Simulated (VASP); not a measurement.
# PtSe2 in VASP: further runs

PtSe2 is run at these levels: PBE+D3(BJ); tasks: single point.

All numbers are computed with VASP 6.6.1; they aren't measurements. Logs are shortened: lines on timing, memory, paths and dates and some standing lists are left out, and cuts for length are marked.

## Step 1: The cell of the first run

The cell holds a slab with vacuum, 6 atoms: a = 3.707 Å, b = 3.707 Å, c = 22.798 Å, α = 90.00°, β = 90.00°, γ = 120.00°.

## Step 2: Single point, PBE+D3(BJ)

INCAR reads:

```
SYSTEM = PtSe2
PREC = Accurate
ENCUT = 400
EDIFF = 1E-6
ISMEAR = -5
SIGMA = 0.05
LREAL = .FALSE.
LASPH = .TRUE.
NELM = 120
ALGO = Normal
ISIF = 2
LWAVE = .FALSE.
LCHARG = .FALSE.
LDIPOL = .TRUE.
IDIPOL = 3
DIPOL = 0.5 0.5 0.415
GGA = PE
IVDW = 12
NBANDS = 31
GGA_COMPAT = .FALSE.
NELMDL = -8
```

KPOINTS reads:

```
regular mesh
0
G
  9 9 1
  0 0 0
```

POSCAR reads:

```
PtSe2
1.0
    3.7070357926      0.0000000000      0.0000000000
   -1.8535178963      3.2103871691      0.0000000000
    0.0000000000      0.0000000000     22.7981614598
Se Pt
4 2
Direct
    0.6666666667      0.3333333333      0.1973843377
    0.3333333333      0.6666666667      0.3135814589
    0.6666666667      0.3333333333      0.5157907470
    0.3333333333      0.6666666667      0.6319878682
    0.0000000000      0.0000000000      0.2554828983
    0.0000000000      0.0000000000      0.5738893076
```

Potentials or basis: VASP PAW PBE potentials, release 64 (Se, Pt).

Launch:

```
$ cat potpaw_PBE.64/Se/POTCAR potpaw_PBE.64/Pt/POTCAR > POTCAR
$ mpirun -np 1 vasp_std > vasp.out
```

OUTCAR:

```text
SYSTEM = PtSe2
   PREC = Accurate
   ENCUT = 400
   EDIFF = 1E-6
   ISMEAR = -5
   LREAL = .FALSE.
   LASPH = .TRUE.
   NELM = 120
   ISIF = 2
   GGA = PE
   IVDW = 12
   NELMDL = -8
 IVDW          = 12

 ion  position               nearest neighbor table
   1  0.667  0.333  0.197-   5 2.52   5 2.52   5 2.52
   2  0.333  0.667  0.314-   5 2.52   5 2.52   5 2.52
   3  0.667  0.333  0.516-   6 2.52   6 2.52   6 2.52
   4  0.333  0.667  0.632-   6 2.52   6 2.52   6 2.52
   5  0.000  0.000  0.255-   1 2.52   2 2.52   2 2.52   1 2.52   1 2.52   2 2.52
   6  0.000  0.000  0.574-   3 2.52   4 2.52   4 2.52   3 2.52   3 2.52   4 2.52

  LATTYP: Found a hexagonal cell.
 ALAT       =     3.7070357926
 C/A-ratio  =     6.1499706869

  Lattice vectors:

 A1 = (   3.7070357926,   0.0000000000,   0.0000000000)
 A2 = (  -1.8535178963,   3.2103871691,   0.0000000000)
 A3 = (   0.0000000000,   0.0000000000,  22.7981614598)

Analysis of symmetry for initial positions (statically):
=====================================================================
 Subroutine PRICEL returns:
 Original cell was already a primitive cell.

 Routine SETGRP: Setting up the symmetry group for a
 hexagonal supercell.

 Subroutine GETGRP returns: Found 12 space group operations
 (whereof  6 operations were pure point group operations)
 out of a pool of 24 trial point group operations.

The static configuration has the point symmetry C_3v.
 The point group associated with its full space group is D_3d.

Analysis of symmetry for dynamics (positions and initial velocities):
=====================================================================
 Subroutine PRICEL returns:
 Original cell was already a primitive cell.

 Routine SETGRP: Setting up the symmetry group for a
 hexagonal supercell.

 Subroutine GETGRP returns: Found 12 space group operations
 (whereof  6 operations were pure point group operations)
 out of a pool of 24 trial point group operations.

The dynamic configuration has the point symmetry C_3v.
 The point group associated with its full space group is D_3d.

 Subroutine INISYM returns: Found 12 space group operations
 (whereof  6 operations are pure point group operations),
 and found     1 'primitive' translations

----------------------------------------------------------------------------------------

                                     Primitive cell

  volume of cell :     271.3214

  direct lattice vectors                    reciprocal lattice vectors
     3.707035793  0.000000000  0.000000000     0.269757309  0.155744455  0.000000000
    -1.853517896  3.210387169  0.000000000     0.000000000  0.311488910  0.000000000
     0.000000000  0.000000000 22.798161460     0.000000000  0.000000000  0.043863186

  length of vectors
     3.707035793  3.707035793 22.798161460     0.311488910  0.311488910  0.043863186

  position of ions in fractional coordinates (direct lattice)
     0.666666667  0.333333333  0.197384338
     0.333333333  0.666666667  0.313581459
     0.666666667  0.333333333  0.515790747
     0.333333333  0.666666667  0.631987868
     0.000000000  0.000000000  0.255482898
     0.000000000  0.000000000  0.573889308

  ion indices of the primitive-cell ions
   primitive index   ion index
                 1           1
                 2           2
                 3           3
                 4           4
                 5           5
                 6           6

----------------------------------------------------------------------------------------

 KPOINTS: regular mesh

Automatic generation of k-mesh.
 Grid dimensions read from file:
 generate k-points for:    9    9    1

 Generating k-lattice:

  Cartesian coordinates                     Fractional coordinates (reciprocal lattice)
     0.029973034  0.017304939  0.000000000     0.111111111  0.000000000  0.000000000
     0.000000000  0.034609879  0.000000000     0.000000000  0.111111111  0.000000000
     0.000000000  0.000000000  0.043863186     0.000000000  0.000000000  1.000000000

  Length of vectors
     0.034609879  0.034609879  0.043863186

  Shift w.r.t. Gamma in fractional coordinates (k-lattice)
     0.000000000  0.000000000  0.000000000

 TETIRR: Found     43 inequivalent tetrahedra from      486

 Subroutine IBZKPT returns following result:
 ===========================================

 Found     12 irreducible k-points:

 Following reciprocal coordinates:
            Coordinates               Weight
  0.000000  0.000000  0.000000      1.000000
  0.111111 -0.000000  0.000000      6.000000
  0.222222  0.000000  0.000000      6.000000
  0.333333  0.000000  0.000000      6.000000
  0.444444  0.000000  0.000000      6.000000
  0.111111  0.111111  0.000000      6.000000
  0.222222  0.111111  0.000000     12.000000
  0.333333  0.111111  0.000000     12.000000
  0.444444  0.111111  0.000000      6.000000
  0.222222  0.222222  0.000000      6.000000
  0.333333  0.222222  0.000000     12.000000
  0.333333  0.333333  0.000000      2.000000
   k-points           NKPTS =     12   k-points in BZ     NKDIM =     12   number of bands    NBANDS=     31
   number of dos      NEDOS =    301   number of ions     NIONS =      6
   total plane-waves  NPLWV =  86400
   dimension x,y,z NGX =    24 NGY =   24 NGZ =  150
   dimension x,y,z NGXF=    48 NGYF=   48 NGZF=  300
   ions per type =               4   2
   NGX,Y,Z   is equivalent  to a cutoff of  10.76, 10.76, 10.94 a.u.
   NGXF,Y,Z  is equivalent  to a cutoff of  21.53, 21.53, 21.88 a.u.
 SYSTEM =  PtSe2
   PREC   = accura    normal or accurate (medium, high low for compatibility)
   ISTART =      0    job   : 0-new  1-cont  2-samecut
   ICHARG =      2    charge: 1-file 2-atom 10-const
   ISPIN  =      1    spin polarized calculation?
   LNONCOLLINEAR =      F non collinear calculations
   LSORBIT =      F    spin-orbit coupling
   LASPH  =      T    aspherical Exc in radial PAW
   ENCUT  =  400.0 eV  29.40 Ry    5.42 a.u.   6.05  6.05 37.18*2*pi/ulx,y,z
   NELM   =    120;   NELMIN=  2; NELMDL= -8     # of ELM steps
   EDIFF  = 0.1E-05   stopping-criterion for ELM
   LREAL  =      F    real-space projection
   EDIFFG = 0.1E-04   stopping-criterion for IOM
   NSW    =      0    number of steps for IOM
   IBRION =     -1    ionic relax: 0-MD 1-quasi-New 2-CG
   NFREE  =      0    steps in history (QN), initial steepest desc. (CG)
   ISIF   =      2    stress and relaxation
   ISYM   =      2    0-nonsym 1-usesym 2-fastsym
   POTIM  = 0.5000    time-step for ionic-motion
   TEBEG  =    0.0;   TEEND  =   0.0 temperature during run
   PSTRESS=    0.0 pullay stress
   NELECT =      44.0000    total number of electrons
   NUPDOWN=      -1.0000    fix difference up-down
   EMIN   =  10.00;   EMAX   =-10.00  energy-range for DOS
   EFERMI =   0.00;   METHOD = LEGACY
   ISMEAR =    -5;   SIGMA  =   0.05  broadening in eV -4-tet -1-fermi 0-gaus
   EFERMI_NEDOS =   21; number of points for ismear=-14 and -15
   IALGO  =     38    algorithm
   IMIX   =      4    mixing-type and parameters
     AMIX     =   0.40;   BMIX     =  1.00
     AMIX_MAG =   1.60;   BMIX_MAG =  1.00
  volume/ion in A,a.u.               =      45.22       305.16
  Fermi-wavevector in a.u.,A,eV,Ry     =   0.892752  1.687058 10.843938  0.797007
  Thomas-Fermi vector in A             =   2.014742
   LORBIT       =      0    0 simple, 1 ext, 2 COOP (PROOUT), +10 PAW based schemes
   GGA     = PE    functional components
   LHFCALC =     F    Hartree Fock is set to
   AEXX    =    0.0000 exact exchange contribution
   IVDW    =    12    specifies the selected vdW correction
   LEPSILON=     F    determine dielectric tensor
   LRPA    =     F    only Hartree local field effects (RPA)
 non-spin polarized calculation
 Fermi weights with tetrahedron method with Bloechl corrections
  energy-cutoff  :      400.00
  volume of cell :      271.32
 maximum number of plane-waves:      4986
   NGX = 13   NGY = 13   NGZ = 75

 dipolmoment           0.000000      0.000000      0.000005 electrons x Angstroem

 number of electron      43.9999994 magnetization

 dipolmoment           0.000000      0.000000     -0.000003 electrons x Angstroem

 Free energy of the ion-electron system (eV)
  ---------------------------------------------------
  ext. energy  EPLUGINS =         0.00000000
  ---------------------------------------------------
  free energy    TOTEN  =       -28.57791821 eV

  energy without entropy =      -28.57791821  energy(sigma->0) =      -28.57791821

 E-fermi :  -0.6521     XC(G=0):  -5.6274

 val. band max:       -0.6776328009   @ k =   0.0000   0.0000   0.0000
 cond. band min:       0.6077578966   @ k =   0.2222   0.0000   0.0000
 fundamental gap:      1.2853906975
 Fermi energy:        -0.6521256117

 k-point     1 :       0.0000    0.0000    0.0000
  band No.  band energies     occupation
      1     -14.7264      2.00000
      2     -14.7216      2.00000
      3     -12.9651      2.00000
      4     -12.9537      2.00000
      5      -5.8614      2.00000
      6      -5.8021      2.00000
[... 23 lines left out ...]
     30       4.8577      0.00000
     31       4.9311      0.00000

 k-point     2 :       0.1111   -0.0000    0.0000
  band No.  band energies     occupation
      1     -14.5940      2.00000
      2     -14.5892      2.00000
      3     -12.9706      2.00000
      4     -12.9602      2.00000
      5      -5.8070      2.00000
      6      -5.7981      2.00000
[... 23 lines left out ...]
     30       5.5637      0.00000
     31       5.5988      0.00000

 k-point     3 :       0.2222    0.0000    0.0000
  band No.  band energies     occupation
      1     -14.2278      2.00000
      2     -14.2232      2.00000
      3     -12.9882      2.00000
      4     -12.9803      2.00000
      5      -5.8257      2.00000
      6      -5.8068      2.00000
[... 23 lines left out ...]
     30       5.3892      0.00000
     31       5.6665      0.00000

 k-point     4 :       0.3333    0.0000    0.0000
  band No.  band energies     occupation
      1     -13.7360      2.00000
      2     -13.7322      2.00000
      3     -13.0171      2.00000
      4     -13.0120      2.00000
      5      -6.0867      2.00000
      6      -6.0747      2.00000
[... 23 lines left out ...]
     30       5.8824      0.00000
     31       6.2547      0.00000

 k-point     5 :       0.4444    0.0000    0.0000
  band No.  band energies     occupation
      1     -13.3370      2.00000
      2     -13.3347      2.00000
      3     -13.0542      2.00000
      4     -13.0514      2.00000
      5      -6.7137      2.00000
      6      -6.7082      2.00000
[... 23 lines left out ...]
     30       5.6049      0.00000
     31       6.7368      0.00000

 k-point     6 :       0.1111    0.1111    0.0000
  band No.  band energies     occupation
      1     -14.3441      2.00000
      2     -14.3394      2.00000
      3     -12.9822      2.00000
      4     -12.9735      2.00000
      5      -5.8040      2.00000
      6      -5.7894      2.00000
[... 23 lines left out ...]
     30       5.9670      0.00000
     31       6.1144      0.00000

 k-point     7 :       0.2222    0.1111    0.0000
  band No.  band energies     occupation
      1     -13.9102      2.00000
      2     -13.9060      2.00000
      3     -13.0051      2.00000
      4     -12.9991      2.00000
      5      -5.7779      2.00000
      6      -5.7593      2.00000
[... 23 lines left out ...]
     30       5.7970      0.00000
     31       6.0505      0.00000

 k-point     8 :       0.3333    0.1111    0.0000
  band No.  band energies     occupation
      1     -13.4501      2.00000
      2     -13.4471      2.00000
      3     -13.0359      2.00000
      4     -13.0324      2.00000
      5      -6.3380      2.00000
      6      -6.3317      2.00000
[... 23 lines left out ...]
     30       6.3297      0.00000
     31       6.6362      0.00000

 k-point     9 :       0.4444    0.1111    0.0000
  band No.  band energies     occupation
      1     -13.2235      2.00000
      2     -13.2219      2.00000
      3     -13.0664      2.00000
      4     -13.0642      2.00000
      5      -6.6865      2.00000
      6      -6.6827      2.00000
[... 23 lines left out ...]
     30       6.2342      0.00000
     31       7.1768      0.00000

 k-point    10 :       0.2222    0.2222    0.0000
  band No.  band energies     occupation
      1     -13.4963      2.00000
      2     -13.4930      2.00000
      3     -13.0281      2.00000
      4     -13.0244      2.00000
      5      -5.9546      2.00000
      6      -5.9513      2.00000
[... 23 lines left out ...]
     30       6.2127      0.00000
     31       6.5848      0.00000

 k-point    11 :       0.3333    0.2222    0.0000
  band No.  band energies     occupation
      1     -13.1761      2.00000
      2     -13.1744      2.00000
      3     -13.0529      2.00000
      4     -13.0512      2.00000
      5      -6.2789      2.00000
      6      -6.2777      2.00000
[... 23 lines left out ...]
     30       6.9281      0.00000
     31       7.3901      0.00000

 k-point    12 :       0.3333    0.3333    0.0000
  band No.  band energies     occupation
      1     -13.0606      2.00000
      2     -13.0606      2.00000
      3     -13.0594      2.00000
      4     -13.0594      2.00000
      5      -5.9662      2.00000
      6      -5.9595      2.00000
[... 23 lines left out ...]
     30       7.1277      0.00000
     31       7.7714      0.00000

------------------------ aborting loop because EDIFF is reached ----------------------------------------

 vacuum level on the upper side and lower side of the slab       (xc-potential included)        -0.167        -0.167

 Edisp (eV)   -1.92160

 E8    (eV) :    -0.8565

  FORCE on cell =-STRESS in cart. coord.  units (eV):
  Direction    XX          YY          ZZ          XY          YZ          ZX
  --------------------------------------------------------------------------------------
  -------------------------------------------------------------------------------------
  Total      -0.18095    -0.18095    -0.59302     0.00000     0.00000     0.00000
  in kB      -1.06855    -1.06855    -3.50181     0.00000     0.00000     0.00000
  external pressure =       -1.88 kB  Pullay stress =        0.00 kB

 VOLUME and BASIS-vectors are now :
 -----------------------------------------------------------------------------
  energy-cutoff  :      400.00
  volume of cell :      271.32
      direct lattice vectors                 reciprocal lattice vectors
     3.707035793  0.000000000  0.000000000     0.269757309  0.155744455  0.000000000
    -1.853517896  3.210387169  0.000000000     0.000000000  0.311488910  0.000000000
     0.000000000  0.000000000 22.798161460     0.000000000  0.000000000  0.043863186

 POSITION                                       TOTAL-FORCE (eV/Angst)
 -----------------------------------------------------------------------------------
      1.85352      1.07013      4.50000        -0.000000      0.000000      0.004098
     -0.00000      2.14026      7.14908        -0.000000     -0.000000      0.057296
      1.85352      1.07013     11.75908         0.000000     -0.000000     -0.057296
     -0.00000      2.14026     14.40816         0.000000     -0.000000     -0.004098
      0.00000      0.00000      5.82454         0.000000      0.000000      0.028090
      0.00000      0.00000     13.08362         0.000000     -0.000000     -0.028090
 -----------------------------------------------------------------------------------
    total drift:                                0.000000      0.000000     -0.000074

  FREE ENERGIE OF THE ION-ELECTRON SYSTEM (eV)
  ---------------------------------------------------
  free  energy   TOTEN  =       -30.4995191015 eV

  energy  without entropy=      -30.4995191015  energy(sigma->0) =      -30.49951910

 vacuum level on the upper side and lower side of the slab         4.856         4.859
```

Wall time 92 s (1 thread of Intel Xeon 8481C, shared host); peak memory 0.3 GiB.

Results:

```
Free energy                : -30.4995 eV
Largest force              : 0.057 eV/Å
Band gap on the k mesh     : 1.29 eV (least direct gap 1.45 eV)
Dispersion energy per atom : -0.320 eV
```

Forces in eV/Å, atoms in the order of the input:
```
Se   0.000  0.000  0.004
Se   0.000  0.000  0.057
Se   0.000  0.000 -0.057
Se   0.000  0.000 -0.004
Pt   0.000  0.000  0.028
Pt   0.000  0.000 -0.028
```

Caveat: spin-orbit coupling is left out, which moves the levels of the heavy elements.

(Part 1 of 2 ends here.)
